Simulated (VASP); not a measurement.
# AgCl in VASP: single point with PBE

Aim: the single point of AgCl with PBE.

Program: VASP 6.6.1. These are calculated values, not measurements. Logs are shortened: lines on timing, memory, paths and dates and some standing lists are left out, and cuts for length are marked.

## 1. The cell of the first run

The cell holds a slab with vacuum, 8 atoms: a = 3.927 Å, b = 4.003 Å, c = 25.499 Å, α = 90.00°, β = 90.00°, γ = 90.00°.

## 2. Single point, PBE

File INCAR:

```
ALGO = Normal ; DIPOL = 0.5 0.5 0.500
EDIFF = 1E-6 ; ENCUT = 400
GGA = PE ; GGA_COMPAT = False
IDIPOL = 3 ; ISIF = 2
ISMEAR = 0 ; LASPH = True
LCHARG = False ; LDIPOL = True
LREAL = False ; LWAVE = False
NBANDS = 46 ; NELM = 120
NELMDL = -8 ; PREC = Accurate
SIGMA = 0.05
```

File KPOINTS:

```
k-points
0
Gamma
  7 7 1
```

File POSCAR:

```
AgCl
1.0
    3.9268790000      0.0000000000      0.0000000000
    0.0000000000      4.0030470000      0.0000000000
    0.0000000000      0.0000000000     25.4986612837
Cl Ag
4 4
Direct
    0.8107848500      0.7500000000      0.3333508338
    0.4689054600      0.2500000000      0.4481112238
    0.9679818582      0.7500000000      0.5522571091
    0.4693167531      0.2500000000      0.6677096363
    0.2933665800      0.2500000000      0.3430720508
    0.9863237300      0.7500000000      0.4383899965
    0.4720507521      0.2500000000      0.5586607596
   -0.0248591095      0.7500000000      0.6599607298
```

Potentials or basis: VASP PAW PBE potentials, release 64 (Cl, Ag).

Run with:

```console
cat potpaw_PBE.64/Cl/POTCAR potpaw_PBE.64/Ag/POTCAR > POTCAR
mpirun -np 1 vasp_std > vasp.out
```

OUTCAR:

```text
EDIFF = 1E-6
   ENCUT = 400
   GGA = PE
   ISIF = 2
   ISMEAR = 0
   LASPH = True
   LREAL = False
   NELM = 120
   NELMDL = -8
   PREC = Accurate

 ion  position               nearest neighbor table
   1  0.811  0.750  0.333-   6 2.77   5 2.77   5 2.77   5 2.86   5 2.86
   2  0.469  0.250  0.448-   5 2.77   6 2.77   6 2.77   7 2.82   6 2.86   6 2.86
   3  0.968  0.750  0.552-   8 2.75   7 2.80   7 2.80   7 2.82   7 2.82   6 2.90
   4  0.469  0.250  0.668-   7 2.78   8 2.79   8 2.79   8 2.83   8 2.83
   5  0.293  0.250  0.343-   2 2.77   1 2.77   1 2.77   1 2.86   1 2.86   6 3.37   6 3.37
   6  0.986  0.750  0.438-   1 2.77   2 2.77   2 2.77   2 2.86   2 2.86   3 2.90   5 3.37   5 3.37

   7  0.472  0.250  0.559-   4 2.78   3 2.80   3 2.80   2 2.82   3 2.82   3 2.82
   8  0.975  0.750  0.660-   3 2.75   4 2.79   4 2.79   4 2.83   4 2.83

  LATTYP: Found a simple orthorhombic cell.
 ALAT       =     3.9268790000
 B/A-ratio  =     1.0193965742
 C/A-ratio  =     6.4933656687

  Lattice vectors:

 A1 = (   3.9268790000,   0.0000000000,   0.0000000000)
 A2 = (   0.0000000000,   4.0030470000,   0.0000000000)
 A3 = (   0.0000000000,   0.0000000000,  25.4986612837)

Analysis of symmetry for initial positions (statically):
=====================================================================
 Subroutine PRICEL returns:
 Original cell was already a primitive cell.

 Routine SETGRP: Setting up the symmetry group for a
 simple orthorhombic supercell.

 Subroutine GETGRP returns: Found  2 space group operations
 (whereof  1 operations were pure point group operations)
 out of a pool of  8 trial point group operations.

The static configuration has the point symmetry C_1 .
 The point group associated with its full space group is C_1h.

Analysis of symmetry for dynamics (positions and initial velocities):
=====================================================================
 Subroutine PRICEL returns:
 Original cell was already a primitive cell.

 Routine SETGRP: Setting up the symmetry group for a
 simple orthorhombic supercell.

 Subroutine GETGRP returns: Found  2 space group operations
 (whereof  1 operations were pure point group operations)
 out of a pool of  8 trial point group operations.

The dynamic configuration has the point symmetry C_1 .
 The point group associated with its full space group is C_1h.

 Subroutine INISYM returns: Found  2 space group operations
[... 110 lines left out ...]
   PSTRESS=    0.0 pullay stress
   NELECT =      72.0000    total number of electrons
   NUPDOWN=      -1.0000    fix difference up-down
   EMIN   =  10.00;   EMAX   =-10.00  energy-range for DOS
   EFERMI =   0.00;   METHOD = LEGACY
   ISMEAR =     0;   SIGMA  =   0.05  broadening in eV -4-tet -1-fermi 0-gaus
   EFERMI_NEDOS =   21; number of points for ismear=-14 and -15
   IALGO  =     38    algorithm
   IMIX   =      4    mixing-type and parameters
     AMIX     =   0.40;   BMIX     =  1.00
     AMIX_MAG =   1.60;   BMIX_MAG =  1.00
  volume/ion in A,a.u.               =      50.10       338.11
  Fermi-wavevector in a.u.,A,eV,Ry     =   0.923706  1.745551 11.608939  0.853233
  Thomas-Fermi vector in A             =   2.049372
   LORBIT       =      0    0 simple, 1 ext, 2 COOP (PROOUT), +10 PAW based schemes
   GGA     = PE    functional components
   LHFCALC =     F    Hartree Fock is set to
   AEXX    =    0.0000 exact exchange contribution
   IVDW    =     0    specifies the selected vdW correction
   LEPSILON=     F    determine dielectric tensor
   LRPA    =     F    only Hartree local field effects (RPA)
 non-spin polarized calculation
 Gauss-broadening in eV      SIGMA  =   0.05
  energy-cutoff  :      400.00
  volume of cell :      400.83
 maximum number of plane-waves:      7351
 NGX is ok and might be reduce to    28

 dipolmoment           0.000000      0.000000     -0.000000 electrons x Angstroem

 number of electron      71.9999982 magnetization

 dipolmoment           0.000000      0.000000      0.010884 electrons x Angstroem

 Free energy of the ion-electron system (eV)
  ---------------------------------------------------
  ext. energy  EPLUGINS =         0.00000000
  ---------------------------------------------------
  free energy    TOTEN  =       -21.33841809 eV

  energy without entropy =      -21.33841809  energy(sigma->0) =      -21.33841809

 E-fermi :  -1.3914     XC(G=0):  -4.7400

 val. band max:       -1.6398930873   @ k =   0.4286   0.0000   0.0000
 cond. band min:      -0.6067661591   @ k =   0.0000   0.0000   0.0000
 fundamental gap:      1.0331269282
 Fermi energy:        -1.3914119176

 k-point     1 :       0.0000    0.0000    0.0000
  band No.  band energies     occupation
      1     -16.4934      2.00000
      2     -16.2825      2.00000
      3     -16.1789      2.00000
      4     -16.0506      2.00000
      5      -5.8887      2.00000
      6      -5.5139      2.00000
[... 773 lines left out ...]
     45       6.0897      0.00000
     46       6.3344      0.00000

------------------------ aborting loop because EDIFF is reached ----------------------------------------

 vacuum level on the upper side and lower side of the slab       (xc-potential included)        -0.077        -0.204

  FORCE on cell =-STRESS in cart. coord.  units (eV):
  Direction    XX          YY          ZZ          XY          YZ          ZX
  --------------------------------------------------------------------------------------
  -------------------------------------------------------------------------------------
  Total       -2.0117020     -2.2826967     -0.2839149      0.0000000      0.0000000     -0.1747414
  in kB       -8.0411587     -9.1243767     -1.1348623      0.0000000      0.0000000     -0.6984747
  external PRESSURE =      -6.1001326 kB  Pullay stress =       0.0000000 kB

 VOLUME and BASIS-vectors are now :
 -----------------------------------------------------------------------------
  energy-cutoff  :      400.00
  volume of cell :      400.83
      direct lattice vectors                 reciprocal lattice vectors
     3.926879000  0.000000000  0.000000000     0.254655160  0.000000000  0.000000000
     0.000000000  4.003047000  0.000000000     0.000000000  0.249809707  0.000000000
     0.000000000  0.000000000 25.498661284     0.000000000  0.000000000  0.039217745

 POSITION                                       TOTAL-FORCE (eV/Angst)
 -----------------------------------------------------------------------------------
      3.18385      3.00229      8.50000         0.058864      0.000000     -0.076483
      1.84134      1.00076     11.42624        -0.022615      0.000000     -0.041245
      3.80115      3.00229     14.08182         0.008904      0.000000      0.004219
      1.84295      1.00076     17.02570         0.010236      0.000000     -0.002028
      1.15202      1.00076      8.74788         0.006033      0.000000      0.068409
      3.87317      3.00229     11.17836        -0.043098      0.000000      0.058696
      1.85369      1.00076     14.24510        -0.008207      0.000000     -0.004638
      3.82926      3.00229     16.82812        -0.010116      0.000000     -0.006930
 -----------------------------------------------------------------------------------
    total drift:                               -0.000207     -0.000000      0.000145

  FREE ENERGIE OF THE ION-ELECTRON SYSTEM (eV)
  ---------------------------------------------------
  free  energy   TOTEN  =       -21.3384180940 eV

  energy  without entropy=      -21.3384180940  energy(sigma->0) =      -21.33841809

 vacuum level on the upper side and lower side of the slab         3.904         3.774
```

OSZICAR:

```text
N       E                     dE             d eps       ncg     rms          rms(c)
DAV:   1     0.475464410920E+03    0.47546E+03   -0.26485E+04  1472   0.105E+03
DAV:   2     0.282320072291E+02   -0.44723E+03   -0.42817E+03  1846   0.244E+02
DAV:   3    -0.208363723238E+02   -0.49068E+02   -0.48430E+02  1680   0.770E+01
[... 19 lines left out ...]
DAV:  23    -0.213384095967E+02   -0.50943E-05   -0.15563E-07  1152   0.122E-03    0.467E-04
DAV:  24    -0.213384143313E+02   -0.47345E-05   -0.93507E-08  1128   0.891E-04    0.216E-04
DAV:  25    -0.213384164224E+02   -0.20911E-05   -0.42270E-08  1178   0.540E-04    0.289E-04
DAV:  26    -0.213384175718E+02   -0.11493E-05   -0.18312E-08  1096   0.380E-04    0.803E-05
DAV:  27    -0.213384180940E+02   -0.52224E-06   -0.10282E-08  1148   0.262E-04
   1 F= -.21338418E+02 E0= -.21338418E+02  d E =-.216952E-13
```

stdout:

```text
POSCAR found type information on POSCAR ClAg
 POSCAR found :  2 types and       8 ions
 scaLAPACK will be used
 LDA part: xc-table for (Slater+PW92), standard interpolation
 POSCAR, INCAR and KPOINTS ok, starting setup
 FFT: planning ... GRIDC
 FFT: planning ... GRID_SOFT
 FFT: planning ... GRID
 WAVECAR not read
 entering main loop
```

It took 6.3 min on 1 thread of Intel Xeon Platinum 8375C at 2.90GHz (Ice Lake), shared host; peak memory 0.44 GiB.

What came out:

| Item | Value |
| --- | --- |
| Free energy | -21.3384 eV |
| Largest force | 0.097 eV/Å |
| Band gap on the k mesh | 1.03 eV (least direct gap 2.08 eV) |

Forces on the atoms (eV/Å):
```
Cl   0.059  0.000 -0.076
Cl  -0.023  0.000 -0.041
Cl   0.009  0.000  0.004
Cl   0.010  0.000 -0.002
Ag   0.006  0.000  0.068
Ag  -0.043  0.000  0.059
Ag  -0.008  0.000 -0.005
Ag  -0.010  0.000 -0.007
```

Levels at points of the mesh, in eV from the valence-band top:
```
           k point  band 32  band 33  band 34  band 35  band 36  band 37  band 38  band 39  band 40  band 41
(0.00, 0.00, 0.00)    -1.63    -1.52    -1.51    -1.34    -1.05     1.03     1.71     2.82     2.92     5.20
```
